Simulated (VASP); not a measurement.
# V2O5 (Imm2) in VASP: single point with PBE

Aim: the single point of V2O5 with PBE.

Program: VASP 6.6.1. These are calculated values, not measurements. Logs are shortened: lines on timing, memory, paths and dates and some standing lists are left out, and cuts for length are marked.

**1. The cell of the first run**

It takes space group Imm2 (No. 44, orthorhombic). The conventional cell has a = 6.254 Å, b = 6.620 Å, c = 4.794 Å, α = 90.00°, β = 90.00°, γ = 90.00°. V (site symmetry mm2) has 4 O at 1.70 to 1.74 Å within 2.3 Å. V (site symmetry mm2) has 5 O at 1.59 to 1.95 Å within 2.1 Å. O (site symmetry m) has 2 V at 1.74 to 1.83 Å within 2.3 Å. Within 2.3 Å of O (site symmetry m) lie 2 V at 1.70 to 1.95 Å. Within 2.1 Å of O (site symmetry mm2) lie 1 V at 1.59 Å.

**2. Single point, PBE**

The input, INCAR:

```
  PREC = Accurate
  ENCUT = 1340
  EDIFF = 1E-6
  ISMEAR = 0
  SIGMA = 0.1
  LREAL = F
  LASPH = T
  NELM = 120
  ALGO = Normal
  ISIF = 2
  LWAVE = F
  LCHARG = T
  GGA = PE
  LELF = T
  LVHAR = T
  NBANDS = 37
  GGA_COMPAT = F
```

The input, KPOINTS:

```
Automatic mesh
0
Gamma
  4 4 4
```

The input, POSCAR:

```
V2O5
1.0
   -3.1269361219      3.3098285855      2.3967722828
    3.1269361219     -3.3098285855      2.3967722828
    3.1269361219      3.3098285855     -2.3967722828
V O
2 5
Direct
    0.5666872254      0.5666872254      0.0000000000
    0.9115952155      0.4115952155      0.5000000000
    0.7811004888      0.5560688901      0.7749684013
    0.5682752434      0.3597308843      0.2085443591
    0.1511865252      0.3597308843      0.7914556409
    0.2429556204      0.7429556204      0.5000000000
    0.7811004888      0.0061320875      0.2250315987
```

Potentials or basis: VASP PAW PBE potentials, release 64 (V_sv, O_h).

Started as:

```
cat potpaw_PBE.64/V_sv/POTCAR potpaw_PBE.64/O_h/POTCAR > POTCAR
mpirun -np 1 vasp_std > vasp.out
```

OUTCAR:

```text
PREC = Accurate
   ENCUT = 1340
   EDIFF = 1E-6
   ISMEAR = 0
   LREAL = F
   LASPH = T
   NELM = 120
   ISIF = 2
   GGA = PE

 ion  position               nearest neighbor table
   1  0.567  0.567  0.000-   5 1.70   4 1.70   3 1.74   7 1.74
   2  0.912  0.412  0.500-   6 1.59   3 1.83   7 1.83   4 1.95   5 1.95
   3  0.781  0.556  0.775-   1 1.74   2 1.83
   4  0.568  0.360  0.209-   1 1.70   2 1.95
   5  0.151  0.360  0.791-   1 1.70   2 1.95
   6  0.243  0.743  0.500-   2 1.59
   7  0.781  0.006  0.225-   1 1.74   2 1.83

  LATTYP: Found a body centered orthorhombic cell.
 ALAT       =     4.7935445656
 B/A-ratio  =     1.3046446441
 C/A-ratio  =     1.3809524623

  Lattice vectors:

 A1 = (   3.1269361219,  -3.3098285855,   2.3967722828)
 A2 = (  -3.1269361219,  -3.3098285855,  -2.3967722828)
 A3 = (   3.1269361219,   3.3098285855,  -2.3967722828)

Analysis of symmetry for initial positions (statically):
=====================================================================
 Subroutine PRICEL returns:
 Original cell was already a primitive cell.

 Routine SETGRP: Setting up the symmetry group for a
 body centered orthorhombic supercell.

 Subroutine GETGRP returns: Found  4 space group operations
 (whereof  4 operations were pure point group operations)
 out of a pool of  8 trial point group operations.

The static configuration has the point symmetry C_2v.

Analysis of symmetry for dynamics (positions and initial velocities):
=====================================================================
 Subroutine PRICEL returns:
 Original cell was already a primitive cell.

 Routine SETGRP: Setting up the symmetry group for a
 body centered orthorhombic supercell.

 Subroutine GETGRP returns: Found  4 space group operations
 (whereof  4 operations were pure point group operations)
 out of a pool of  8 trial point group operations.

The dynamic configuration has the point symmetry C_2v.

 Subroutine INISYM returns: Found  4 space group operations
 (whereof  4 operations are pure point group operations),
 and found     1 'primitive' translations

----------------------------------------------------------------------------------------

                                     Primitive cell

  volume of cell :      99.2228

  direct lattice vectors                    reciprocal lattice vectors
    -3.126936122  3.309828586  2.396772283     0.000000000  0.151065225  0.208613894
     3.126936122 -3.309828586  2.396772283     0.159900932  0.000000000  0.208613894
     3.126936122  3.309828586 -2.396772283     0.159900932  0.151065225  0.000000000

  length of vectors
     5.145601243  5.145601243  5.145601243     0.257566417  0.262846086  0.219975022

  position of ions in fractional coordinates (direct lattice)
     0.566687225  0.566687225  0.000000000
     0.911595216  0.411595216  0.500000000
     0.781100489  0.556068890  0.774968401
     0.568275243  0.359730884  0.208544359
     0.151186525  0.359730884  0.791455641
     0.242955620  0.742955620  0.500000000
     0.781100489  0.006132087  0.225031599

  ion indices of the primitive-cell ions
   primitive index   ion index
                 1           1
                 2           2
                 3           3
                 4           4
                 5           5
                 6           6
                 7           7

----------------------------------------------------------------------------------------

 KPOINTS: Automatic mesh

Automatic generation of k-mesh.
 Grid dimensions read from file:
 generate k-points for:    4    4    4

 Generating k-lattice:

  Cartesian coordinates                     Fractional coordinates (reciprocal lattice)
     0.000000000  0.037766306  0.052153474     0.250000000  0.000000000  0.000000000
     0.039975233  0.000000000  0.052153474     0.000000000  0.250000000 -0.000000000
     0.039975233  0.037766306  0.000000000     0.000000000 -0.000000000  0.250000000

  Length of vectors
     0.064391604  0.065711522  0.054993755

  Shift w.r.t. Gamma in fractional coordinates (k-lattice)
     0.000000000  0.000000000  0.000000000

 Subroutine IBZKPT returns following result:
 ===========================================

 Found     18 irreducible k-points:

 Following reciprocal coordinates:
            Coordinates               Weight
  0.000000  0.000000  0.000000      1.000000
  0.250000  0.000000  0.000000      4.000000
  0.500000  0.000000  0.000000      2.000000
  0.000000  0.250000 -0.000000      4.000000
  0.250000  0.250000  0.000000      8.000000
  0.500000  0.250000  0.000000      8.000000
[... 10 lines left out ...]
 -0.250000 -0.250000  0.250000      2.000000
  0.500000  0.500000  0.500000      1.000000
   k-points           NKPTS =     18   k-points in BZ     NKDIM =     18   number of bands    NBANDS=     37
   number of dos      NEDOS =    301   number of ions     NIONS =      7
   total plane-waves  NPLWV = 262144
   dimension x,y,z NGX =    64 NGY =   64 NGZ =   64
   dimension x,y,z NGXF=   128 NGYF=  128 NGZF=  128
   ions per type =               2   5
   NGX,Y,Z   is equivalent  to a cutoff of  20.68, 20.68, 20.68 a.u.
   NGXF,Y,Z  is equivalent  to a cutoff of  41.35, 41.35, 41.35 a.u.
 SYSTEM =  unknown system
   PREC   = accura    normal or accurate (medium, high low for compatibility)
   ISTART =      0    job   : 0-new  1-cont  2-samecut
   ICHARG =      2    charge: 1-file 2-atom 10-const
   ISPIN  =      1    spin polarized calculation?
   LNONCOLLINEAR =      F non collinear calculations
   LSORBIT =      F    spin-orbit coupling
   LASPH  =      T    aspherical Exc in radial PAW
   ENCUT  = 1340.0 eV  98.49 Ry    9.92 a.u.  15.36 15.36 15.36*2*pi/ulx,y,z
   NELM   =    120;   NELMIN=  2; NELMDL= -5     # of ELM steps
   EDIFF  = 0.1E-05   stopping-criterion for ELM
   LREAL  =      F    real-space projection
   EDIFFG = 0.1E-04   stopping-criterion for IOM
   NSW    =      0    number of steps for IOM
   IBRION =     -1    ionic relax: 0-MD 1-quasi-New 2-CG
   NFREE  =      0    steps in history (QN), initial steepest desc. (CG)
   ISIF   =      2    stress and relaxation
   ISYM   =      2    0-nonsym 1-usesym 2-fastsym
   POTIM  = 0.5000    time-step for ionic-motion
   TEBEG  =    0.0;   TEEND  =   0.0 temperature during run
   PSTRESS=    0.0 pullay stress
   NELECT =      56.0000    total number of electrons
   NUPDOWN=      -1.0000    fix difference up-down
   EMIN   =  10.00;   EMAX   =-10.00  energy-range for DOS
   EFERMI =   0.00;   METHOD = LEGACY
   ISMEAR =     0;   SIGMA  =   0.10  broadening in eV -4-tet -1-fermi 0-gaus
   EFERMI_NEDOS =   21; number of points for ismear=-14 and -15
   IALGO  =     38    algorithm
   IMIX   =      4    mixing-type and parameters
     AMIX     =   0.40;   BMIX     =  1.00
     AMIX_MAG =   1.60;   BMIX_MAG =  1.00
  volume/ion in A,a.u.               =      14.17        95.66
  Fermi-wavevector in a.u.,A,eV,Ry     =   1.352904  2.556618 24.903425  1.830350
  Thomas-Fermi vector in A             =   2.480204
   LORBIT       =      0    0 simple, 1 ext, 2 COOP (PROOUT), +10 PAW based schemes
   GGA     = PE    functional components
   LHFCALC =     F    Hartree Fock is set to
   AEXX    =    0.0000 exact exchange contribution
   IVDW    =     0    specifies the selected vdW correction
   LEPSILON=     F    determine dielectric tensor
   LRPA    =     F    only Hartree local field effects (RPA)
 non-spin polarized calculation
 Gauss-broadening in eV      SIGMA  =   0.10
  energy-cutoff  :     1340.00
  volume of cell :       99.22
 maximum number of plane-waves:     11115
 NGX is ok and might be reduce to    64
   NGX = 31   NGY = 31   NGZ = 31

 number of electron      56.0000001 magnetization

 Free energy of the ion-electron system (eV)
  ---------------------------------------------------
  ext. energy  EPLUGINS =         0.00000000
  ---------------------------------------------------
  free energy    TOTEN  =       -58.99208178 eV

  energy without entropy =      -58.99208178  energy(sigma->0) =      -58.99208178

 E-fermi :   1.3653     XC(G=0):  -9.2274

 val. band max:        0.7541710648   @ k =   0.0000   0.0000   0.0000
 cond. band min:       2.0119012992   @ k =   0.0000   0.0000   0.0000
 fundamental gap:      1.2577302344
 Fermi energy:         1.3653027945

 k-point     1 :       0.0000    0.0000    0.0000
  band No.  band energies     occupation
      1     -63.7471      2.00000
      2     -63.4040      2.00000
      3     -37.7603      2.00000
      4     -37.6168      2.00000
      5     -37.5648      2.00000
      6     -37.3855      2.00000
[... 29 lines left out ...]
     36       6.0741      0.00000
     37       6.0882      0.00000

 k-point     2 :       0.2500    0.0000    0.0000
  band No.  band energies     occupation
      1     -63.7471      2.00000
      2     -63.4040      2.00000
      3     -37.7608      2.00000
      4     -37.6170      2.00000
      5     -37.5620      2.00000
      6     -37.3847      2.00000
[... 29 lines left out ...]
     36       6.1445      0.00000
     37       6.5317      0.00000

 k-point     3 :       0.5000    0.0000    0.0000
  band No.  band energies     occupation
      1     -63.7471      2.00000
      2     -63.4040      2.00000
      3     -37.7613      2.00000
      4     -37.6172      2.00000
      5     -37.5592      2.00000
      6     -37.3838      2.00000
[... 29 lines left out ...]
     36       6.1772      0.00000
     37       6.8817      0.00000
[... 521 lines left out ...]
 k-point    17 :      -0.2500   -0.2500    0.2500
  band No.  band energies     occupation
      1     -63.7471      2.00000
      2     -63.4040      2.00000
      3     -37.7613      2.00000
      4     -37.6172      2.00000
      5     -37.5656      2.00000
      6     -37.3860      2.00000
[... 29 lines left out ...]
     36       6.1139      0.00000
     37       6.3280      0.00000

 k-point    18 :       0.5000    0.5000    0.5000
  band No.  band energies     occupation
      1     -63.7471      2.00000
      2     -63.4040      2.00000
      3     -37.7604      2.00000
      4     -37.6180      2.00000
      5     -37.5664      2.00000
      6     -37.3857      2.00000
[... 29 lines left out ...]
     36       5.8524      0.00000
     37       6.0341      0.00000

------------------------ aborting loop because EDIFF is reached ----------------------------------------

  FORCE on cell =-STRESS in cart. coord.  units (eV):
  Direction    XX          YY          ZZ          XY          YZ          ZX
  --------------------------------------------------------------------------------------
  -------------------------------------------------------------------------------------
  Total        0.2240125      0.1992254      0.2943894      0.0000000      0.0000000      0.0000000
  in kB        3.6171912      3.2169485      4.7535878      0.0000000      0.0000000      0.0000000
  external PRESSURE =       3.8625758 kB  Pullay stress =       0.0000000 kB

 VOLUME and BASIS-vectors are now :
 -----------------------------------------------------------------------------
  energy-cutoff  :     1340.00
  volume of cell :       99.22
      direct lattice vectors                 reciprocal lattice vectors
    -3.126936122  3.309828586  2.396772283     0.000000000  0.151065225  0.208613894
     3.126936122 -3.309828586  2.396772283     0.159900932  0.000000000  0.208613894
     3.126936122  3.309828586 -2.396772283     0.159900932  0.151065225  0.000000000

 POSITION                                       TOTAL-FORCE (eV/Angst)
 -----------------------------------------------------------------------------------
      0.00000      0.00000      2.71644         0.000000      0.000000      0.048449
      0.00000      3.30983      1.97300        -0.000000      0.000000     -0.151807
      1.71962      3.30983      1.34747         0.035823     -0.000000      0.006896
      0.00000      1.38049      1.72439        -0.000000      0.014897     -0.059986
      3.12694      1.92934     -0.67239         0.000000     -0.014897     -0.059986
      3.12694     -0.00000      1.16462         0.000000     -0.000000      0.209537
     -1.71962      3.30983      1.34747        -0.035823      0.000000      0.006896
 -----------------------------------------------------------------------------------
    total drift:                                0.000000      0.000000     -0.000190

  FREE ENERGIE OF THE ION-ELECTRON SYSTEM (eV)
  ---------------------------------------------------
  free  energy   TOTEN  =       -58.9920817809 eV

  energy  without entropy=      -58.9920817809  energy(sigma->0) =      -58.99208178
```

Run time: 8.1 min. Hardware: 1 thread of Intel Xeon Platinum 8375C at 2.90GHz (Ice Lake), shared host; peak memory 0.69 GiB.

Results:

* Free energy: -58.9921 eV
* Pressure: 0.4 GPa
* Largest force: 0.210 eV/Å
* Band gap on the k mesh: 1.26 eV

Forces in eV/Å, atoms in the order of the input:
```
V    0.000  0.000  0.048
V    0.000  0.000 -0.152
O    0.036  0.000  0.007
O    0.000  0.015 -0.060
O    0.000 -0.015 -0.060
O    0.000  0.000  0.210
O   -0.036  0.000  0.007
```

Stress tensor (GPa, compression positive):
```
0.36 0.00 0.00
0.00 0.32 0.00
0.00 0.00 0.48
```

Levels at points of the mesh, in eV from the valence-band top:
| k point | band 26 | band 27 | band 28 | band 29 | band 30 | band 31 |
| --- | --- | --- | --- | --- | --- | --- |
| (0.00, 0.00, 0.00) | -1.00 | -0.62 | 0.00 | 1.26 | 2.75 | 3.01 |
| (0.50, 0.00, 0.00) | -1.04 | -0.71 | -0.53 | 1.93 | 2.93 | 3.27 |
| (0.00, 0.50, 0.00) | -0.69 | -0.66 | -0.40 | 2.01 | 2.55 | 3.01 |
| (0.50, 0.50, 0.00) | -1.13 | -0.70 | -0.63 | 1.98 | 2.71 | 2.87 |
| (0.50, 0.50, 0.50) | -1.03 | -0.65 | -0.58 | 2.42 | 2.47 | 2.83 |
